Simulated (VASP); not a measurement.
# Ta5N (P4/mmm) in VASP: relaxation of cell and atoms with PBE

Aim: the relaxation of cell and atoms of Ta5N with PBE.

Program: VASP 6.6.1. These are calculated values, not measurements. Logs are shortened: lines on timing, memory, paths and dates and some standing lists are left out, and cuts for length are marked.

**1. The cell of the first run**

It takes space group P4/mmm (No. 123, tetragonal). The conventional cell has a = 6.387 Å, b = 6.387 Å, c = 3.790 Å, α = 90.00°, β = 90.00°, γ = 90.00°. Within 3.4 Å of Ta (site symmetry m2m) lie 3 Ta at 2.59 to 2.68 Å and 2 N at 3.28 Å. Within 2.5 Å of Ta (site symmetry 4/mmm) lie 2 N at 1.90 Å. N (site symmetry 4/mmm) has 2 Ta at 1.90 Å within 2.5 Å.

The cell was generated, and may not be a known phase.

**2. Relaxation of cell and atoms, PBE**

Input file INCAR:

```
SYSTEM = Ta5N
PREC = Accurate
ENCUT = 600
EDIFF = 1E-7
ISMEAR = 0
SIGMA = 0.1
LREAL = .False.
LASPH = .True.
NELM = 100
ALGO = Normal
ISIF = 3
LWAVE = .False.
LCHARG = .False.
GGA = PE
IBRION = 2
NSW = 100
EDIFFG = -0.01
```

Input file KPOINTS:

```
regular mesh
0
Gamma
  6 6 10
  0 0 0
```

Input file POSCAR:

```
Ta5N
1.0
    6.3871221063      0.0000000000      0.0000000000
    0.0000000000      6.3871221063      0.0000000000
    0.0000000000      0.0000000000      3.7902967942
Ta N
5 1
Direct
    0.2970372469      0.2970372469      0.5000000000
    0.7029627531      0.7029627531      0.5000000000
    0.7029627531      0.2970372469      0.5000000000
    0.2970372469      0.7029627531      0.5000000000
    0.0000000000      0.0000000000      0.5000000000
    0.0000000000      0.0000000000      0.0000000000
```

Potentials or basis: VASP PAW PBE potentials, release 64 (Ta_pv, N).

Command:

```console
> cat potpaw_PBE.64/Ta_pv/POTCAR potpaw_PBE.64/N/POTCAR > POTCAR
> mpirun -np 1 vasp_std > vasp.out
```

OUTCAR:

```text
SYSTEM = Ta5N
   PREC = Accurate
   ENCUT = 600
   EDIFF = 1E-7
   ISMEAR = 0
   LREAL = .False.
   LASPH = .True.
   NELM = 100
   ISIF = 3
   GGA = PE
   IBRION = 2
   NSW = 100
   EDIFFG = -0.01

 ion  position               nearest neighbor table
   1  0.297  0.297  0.500-   3 2.59   4 2.59   5 2.68
   2  0.703  0.703  0.500-   3 2.59   4 2.59   5 2.68
   3  0.703  0.297  0.500-   1 2.59   2 2.59   5 2.68
   4  0.297  0.703  0.500-   1 2.59   2 2.59   5 2.68
   5  0.000  0.000  0.500-   6 1.90   6 1.90   3 2.68   4 2.68   1 2.68   2 2.68
   6  0.000  0.000  0.000-   5 1.90   5 1.90

  LATTYP: Found a simple tetragonal cell.
 ALAT       =     6.3871221063
 C/A-ratio  =     0.5934279525

  Lattice vectors:

 A1 = (   6.3871221063,   0.0000000000,   0.0000000000)
 A2 = (   0.0000000000,   6.3871221063,   0.0000000000)
 A3 = (   0.0000000000,   0.0000000000,   3.7902967942)

Analysis of symmetry for initial positions (statically):
=====================================================================
 Subroutine PRICEL returns:
 Original cell was already a primitive cell.

 Routine SETGRP: Setting up the symmetry group for a
 simple tetragonal supercell.

 Subroutine GETGRP returns: Found 16 space group operations
 (whereof 16 operations were pure point group operations)
 out of a pool of 16 trial point group operations.

The static configuration has the point symmetry D_4h.

Analysis of symmetry for dynamics (positions and initial velocities):
=====================================================================
 Subroutine PRICEL returns:
 Original cell was already a primitive cell.

 Routine SETGRP: Setting up the symmetry group for a
 simple tetragonal supercell.

 Subroutine GETGRP returns: Found 16 space group operations
 (whereof 16 operations were pure point group operations)
 out of a pool of 16 trial point group operations.

The dynamic configuration has the point symmetry D_4h.

 Subroutine INISYM returns: Found 16 space group operations
 (whereof 16 operations are pure point group operations),
 and found     1 'primitive' translations

----------------------------------------------------------------------------------------

                                     Primitive cell

  volume of cell :     154.6264

  direct lattice vectors                    reciprocal lattice vectors
     6.387122106  0.000000000  0.000000000     0.156565036  0.000000000  0.000000000
[... 102 lines left out ...]
   POTIM  = 0.5000    time-step for ionic-motion
   TEBEG  =    0.0;   TEEND  =   0.0 temperature during run
   PSTRESS=    0.0 pullay stress
   NELECT =      60.0000    total number of electrons
   NUPDOWN=      -1.0000    fix difference up-down
   EMIN   =  10.00;   EMAX   =-10.00  energy-range for DOS
   EFERMI =   0.00;   METHOD = LEGACY
   ISMEAR =     0;   SIGMA  =   0.10  broadening in eV -4-tet -1-fermi 0-gaus
   EFERMI_NEDOS =   21; number of points for ismear=-14 and -15
   IALGO  =     38    algorithm
   IMIX   =      4    mixing-type and parameters
     AMIX     =   0.40;   BMIX     =  1.00
     AMIX_MAG =   1.60;   BMIX_MAG =  1.00
  volume/ion in A,a.u.               =      25.77       173.91
  Fermi-wavevector in a.u.,A,eV,Ry     =   1.194072  2.256470 19.399311  1.425809
  Thomas-Fermi vector in A             =   2.330071
   LORBIT       =      0    0 simple, 1 ext, 2 COOP (PROOUT), +10 PAW based schemes
   GGA     = PE    functional components
   LHFCALC =     F    Hartree Fock is set to
   AEXX    =    0.0000 exact exchange contribution
   IVDW    =     0    specifies the selected vdW correction
   LEPSILON=     F    determine dielectric tensor
   LRPA    =     F    only Hartree local field effects (RPA)
 conjugate gradient relaxation of ions
 non-spin polarized calculation
 Gauss-broadening in eV      SIGMA  =   0.10
  energy-cutoff  :      600.00
  volume of cell :      154.63
 maximum number of plane-waves:      5192
 NGX is ok and might be reduce to    54

--------------------------------------- Ionic step        1  -------------------------------------------

 number of electron      59.9999997 magnetization

 Free energy of the ion-electron system (eV)
  ---------------------------------------------------
  ext. energy  EPLUGINS =         0.00000000
  ---------------------------------------------------
  free energy    TOTEN  =       -53.86492635 eV

  energy without entropy =      -53.81826870  energy(sigma->0) =      -53.84159753

------------------------ aborting loop because EDIFF is reached ----------------------------------------

  FORCE on cell =-STRESS in cart. coord.  units (eV):
  Direction    XX          YY          ZZ          XY          YZ          ZX
  --------------------------------------------------------------------------------------
  -------------------------------------------------------------------------------------
  Total        0.2457034      0.2457034      0.6758716      0.0000000      0.0000000     -0.0000000
  in kB        2.5458811      2.5458811      7.0031125      0.0000000      0.0000000     -0.0000000
  external PRESSURE =       4.0316249 kB  Pullay stress =       0.0000000 kB
[... 187 lines left out ...]
--------------------------------------- Ionic step        6  -------------------------------------------

 number of electron      59.9999997 magnetization

 Free energy of the ion-electron system (eV)
  ---------------------------------------------------
  ext. energy  EPLUGINS =         0.00000000
  ---------------------------------------------------
  free energy    TOTEN  =       -53.86859776 eV

  energy without entropy =      -53.82175698  energy(sigma->0) =      -53.84517737

 E-fermi :   2.2301     XC(G=0):  -9.8938

 val. band max:        2.2264856270   @ k =   0.5000   0.5000   0.0000
 cond. band min:       2.2508466819   @ k =   0.5000   0.0000   0.1000
 fundamental gap:      0.0243610549
 Fermi energy:         2.2300610817

 k-point     1 :       0.0000    0.0000    0.0000
  band No.  band energies     occupation
      1     -32.6909      2.00000
      2     -32.6330      2.00000
      3     -32.6330      2.00000
      4     -32.6074      2.00000
      5     -32.4158      2.00000
      6     -32.3019      2.00000
[... 925 lines left out ...]
     35       2.9588      0.00000
     36       3.6849      0.00000

 [... further k-points ...]

------------------------ aborting loop because EDIFF is reached ----------------------------------------

  FORCE on cell =-STRESS in cart. coord.  units (eV):
  Direction    XX          YY          ZZ          XY          YZ          ZX
  --------------------------------------------------------------------------------------
  -------------------------------------------------------------------------------------
  Total       -0.0480710     -0.0480710      0.0234690      0.0000000     -0.0000000      0.0000000
  in kB       -0.4944027     -0.4944027      0.2413751      0.0000000     -0.0000000      0.0000000
  external PRESSURE =      -0.2491435 kB  Pullay stress =       0.0000000 kB
[... 21 lines left out ...]
  FREE ENERGIE OF THE ION-ELECTRON SYSTEM (eV)
  ---------------------------------------------------
  free  energy   TOTEN  =       -53.8685977586 eV

  energy  without entropy=      -53.8217569793  energy(sigma->0) =      -53.84517737

 reached required accuracy - stopping structural energy minimisation
```

OSZICAR:

```text
N       E                     dE             d eps       ncg     rms          rms(c)
DAV:   1     0.587945259154E+03    0.58795E+03   -0.35447E+04  4384   0.178E+03
DAV:   2    -0.259531876029E+02   -0.61390E+03   -0.60312E+03  4900   0.477E+02
DAV:   3    -0.582712278535E+02   -0.32318E+02   -0.31056E+02  5876   0.879E+01
[... 59 lines left out ...]
DAV:   4    -0.538686000401E+02    0.68915E-04   -0.31431E-04  5676   0.101E-01    0.339E-02
DAV:   5    -0.538685981415E+02    0.18986E-05   -0.43172E-05  5552   0.366E-02    0.259E-02
DAV:   6    -0.538685983003E+02   -0.15877E-06   -0.92196E-06  5840   0.133E-02    0.553E-03
DAV:   7    -0.538685977314E+02    0.56887E-06   -0.41538E-06  5684   0.853E-03    0.186E-03
DAV:   8    -0.538685977586E+02   -0.27163E-07   -0.24708E-07  3668   0.220E-03
   6 F= -.53868598E+02 E0= -.53845177E+02  d E =-.818181E-04
```

Run time: 14 min. Hardware: 1 thread of AMD EPYC 9R45 (Zen 5), shared host; peak memory 0.48 GiB.

Results:

| Property | Result |
| --- | --- |
| Free energy | -53.8686 eV |
| Relaxed volume | 25.96 Å³/atom |
| Relaxed cell | a = 6.404 Å, b = 6.404 Å, c = 3.799 Å, α = 90.00°, β = 90.00°, γ = 90.00° |
| Space group after relaxing (to 0.1 Å) | P4/mmm (No. 123) |
| Energy gained by relaxing | 0.6 meV/atom |
| Ionic steps | 6 |
| Pressure after relaxing | 0.0 GPa |
| Band gap on the k mesh | zero (bands 30 and 31 overlap by 0.30 eV) |

Forces in eV/Å, atoms in the order of the input:
```
Ta   0.002  0.002  0.000
Ta  -0.002 -0.002  0.000
Ta  -0.002  0.002  0.000
Ta   0.002 -0.002  0.000
Ta   0.000  0.000  0.000
N    0.000  0.000  0.000
```

The path:
| step | energy change (eV) | largest force (eV/Å) | pressure (GPa) | volume (Å³) |
| --- | --- | --- | --- | --- |
| 1 | 0.0000 | 0.1250 | 0.40 | 154.63 |
| 2 | -0.0022 | 0.0561 | -0.34 | 156.08 |
| 3 | -0.0027 | 0.0758 | -0.13 | 155.66 |
| 4 | -0.0036 | 0.0096 | 0.07 | 155.57 |
| 5 | -0.0036 | 0.0067 | 0.07 | 155.57 |
| 6 | -0.0037 | 0.0028 | -0.02 | 155.78 |

Final structure:
```
Ta N
1.0
     6.40396    0.00000    0.00000
     0.00000    6.40396    0.00000
     0.00000    0.00000    3.79853
Ta N
5 1
Direct
  0.29808 0.29808 0.50000
  0.70192 0.70192 0.50000
  0.70192 0.29808 0.50000
  0.29808 0.70192 0.50000
  0.00000 0.00000 0.50000
  0.00000 0.00000 0.00000
```

Levels at points of the mesh, in eV from the Fermi level:
| k point | band 27 | band 28 | band 29 | band 30 | band 31 | band 32 | band 33 | band 34 |
| --- | --- | --- | --- | --- | --- | --- | --- | --- |
| (0.00, 0.00, 0.00) | -0.36 | -0.36 | -0.33 | -0.33 | -0.07 | 0.13 | 0.38 | 0.51 |
| (0.50, 0.00, 0.00) | -0.78 | -0.78 | -0.69 | -0.10 | 0.10 | 0.18 | 0.30 | 0.63 |
| (0.50, 0.50, 0.00) | -0.58 | -0.20 | -0.02 | -0.02 | 0.00 | 0.00 | 0.17 | 0.17 |
| (0.00, 0.00, 0.50) | -0.79 | -0.32 | -0.32 | 0.15 | 1.18 | 1.42 | 1.42 | 1.76 |
| (0.50, 0.00, 0.50) | -0.93 | -0.85 | -0.34 | -0.33 | 0.08 | 0.25 | 1.28 | 1.78 |
| (0.50, 0.50, 0.50) | -0.77 | -0.74 | -0.70 | -0.61 | 0.31 | 0.31 | 0.91 | 1.33 |

Caveat: spin-orbit coupling is left out, which moves the levels of the heavy elements.

The gap in the log of VASP goes by the Fermi energy; the results here count the filled bands.